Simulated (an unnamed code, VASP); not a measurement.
# ZrS in VASP and in the unnamed code

INCAR

```
PREC     = Accurate       # precision mode
ENCUT    = 520            # plane-wave cutoff, eV
EDIFF    = 1E-6           # SCF threshold, eV
ISMEAR   = 0              # smearing method
SIGMA    = 0.15           # smearing width, eV
LREAL    = F              # projectors in reciprocal space
LASPH    = T              # aspherical terms in the spheres
NELM     = 100            # most SCF steps
ALGO     = Normal         # electronic algorithm
ISIF     = 2              # what is computed and relaxed
LWAVE    = F              # write WAVECAR
LCHARG   = F              # write CHGCAR
GGA      = PS             # functional
NBANDS   = 16             # bands
```

The input KPOINTS:

```
Automatic mesh
0
Gamma
  16 16 16
```

Contents of POSCAR:

```
ZrS
1.0
    0.0000000000      2.7427710248      2.4025403156
    2.6048187099      0.0000000000      2.4025403156
    2.6048187099      2.7427710248      0.0000000000
Zr S
1 1
Direct
    0.0000000000      0.0000000000      0.0000000000
    0.5000000000      0.5000000000      0.5000000000
```

Input for the unnamed code:

```yaml
crystal:
  lattice:
    - [0.0, 2.7427710248, 2.4025403156]
    - [2.6048187099, 0.0, 2.4025403156]
    - [2.6048187099, 2.7427710248, 0.0]
  atoms:
    - { symbol: Zr, position: [0.0, 0.0, 0.0] }
    - { symbol: S, position: [0.5, 0.5, 0.5] }
basis:
  ecutwfc: 420
kpoints:
  mp_grid: { grid: [16, 16, 16] }
hamiltonian:
  xc: pbesol
  pseudopotentials: { kind: paw, paw: { folder: soft_1 } }
scf:
  occupations: { method: gaussian, width: 0.15 }
output:
  forces: true
  stress: true
  eigenvalues: true
  write_density: true
  write_potential: true
  elf: true
  volumetric_format: npy
```

Change from the starting cell: strain +e along x and -e along y -0.0267, strain +e along z and -e/2 along x and y -0.0700.

Alike in both runs: task single point; functional PBEsol; k mesh 16 × 16 × 16; occupations gaussian, width 0.15 eV; no spin polarisation.

|  | VASP | unnamed code |
| --- | --- | --- |
| version | VASP 6.6.1 | unnamed code |
| potentials or method | VASP PAW PBE potentials, release 64 (Zr_sv, S) | scalar-relativistic, plane waves, PAW |
| plane-wave cutoff (eV) | 520 | 420 |
| valence electrons in the cell | 18 | 18 |

The unnamed code gave:

| Item | Value |
| --- | --- |
| gap on the k mesh at the Fermi level (eV) | none |
| pressure (GPa) | 6.3 |
| traceless stress, the component that is largest in VASP (GPa) | 27.08 |

**Question.** Estimate VASP's values.

**Answer.** gap on the k mesh at the Fermi level (eV): none; pressure (GPa): 6.5; traceless stress, the component that is largest in VASP (GPa): 27.21.

VASP's potentials were made for PBE, not for PBEsol, and the unnamed code warns of the same on its side. A gap of «none» marks a metal or a gap that the smearing closes. With one functional, cell and mesh, what is left measures potentials, basis and numerics.

Run times:

- unnamed code: 44 s of wall time on 1 thread of an Arm Neoverse N1, started by `dft run input.yaml --threads 1 --pin off --max-ram 2048MiB --backend cpu --events-out ev --progress --plain --runs-dir out`.

Each time is that of a single run on a shared host, so it is rough. A time includes anything else that the run computed. The unnamed code was a development build.
